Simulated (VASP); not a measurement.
Wanted: the native input for a VASP 6.6.1 run.

```
Task                   : single point
Functional             : PBE
Potentials or basis    : VASP PAW PBE potentials, release 64 (Cr_pv, Ni)
Cutoff                 : 520 eV
k mesh                 : 6 × 6 × 6
Occupations            : gaussian, width 0.1 eV
Spin                   : no spin polarisation
Dipole correction      : no
Further INCAR settings : ALGO = Fast; EDIFF = 1e-06; NBANDS = 18
```

The structure of CrNi lies in POSCAR:

```
CrNi
1.0
    1.2444927944      0.7185082499      4.1478027932
   -1.2444927944      0.7185082499      4.1478027932
    0.0000000000     -1.4370164998      4.1478027932
Cr Ni
1 1
Direct
    0.6500000000      0.0760000000      0.4530000000
    1.1500000000      0.5760000000      0.9530000000
```

These files were run (other wordings do the same):

INCAR

```
SYSTEM = CrNi
ALGO     = Fast           ! electronic algorithm
EDIFF    = 1E-6           ! SCF threshold, eV
ENCUT    = 520            ! plane-wave cutoff, eV
GGA      = PE             ! functional
ISIF     = 2              ! what is computed and relaxed
ISMEAR   = 0              ! smearing method
LASPH    = .True.         ! aspherical terms in the spheres
LCHARG   = .False.        ! write CHGCAR
LREAL    = .False.        ! projectors in reciprocal space
LWAVE    = .False.        ! write WAVECAR
NBANDS   = 18             ! bands
NELM     = 100            ! most SCF steps
PREC     = Accurate       ! precision mode
SIGMA    = 0.1            ! smearing width, eV
```

KPOINTS

```
k-points
0
Gamma
  6 6 6
  0 0 0
```

Potentials or basis: VASP PAW PBE potentials, release 64 (Cr_pv, Ni).

The run is started by

```console
$ cat potpaw_PBE.64/Cr_pv/POTCAR potpaw_PBE.64/Ni/POTCAR > POTCAR
$ mpirun -np 1 vasp_std > vasp.out
```

It gave:

| Property | Result |
| --- | --- |
| Pressure | 1.6 GPa |
| Band gap on the k mesh | zero (band 11 reaches 10.62 eV, above the bottom of band 12 at 9.68 eV) |

Caveat: the k points lie up to 0.49 Å⁻¹ apart; the run has no spin polarisation.

Wall time 46 s on 1 thread of AMD EPYC 7R13 Processor (Zen 3), on a shared host, peak memory 0.18 GiB.
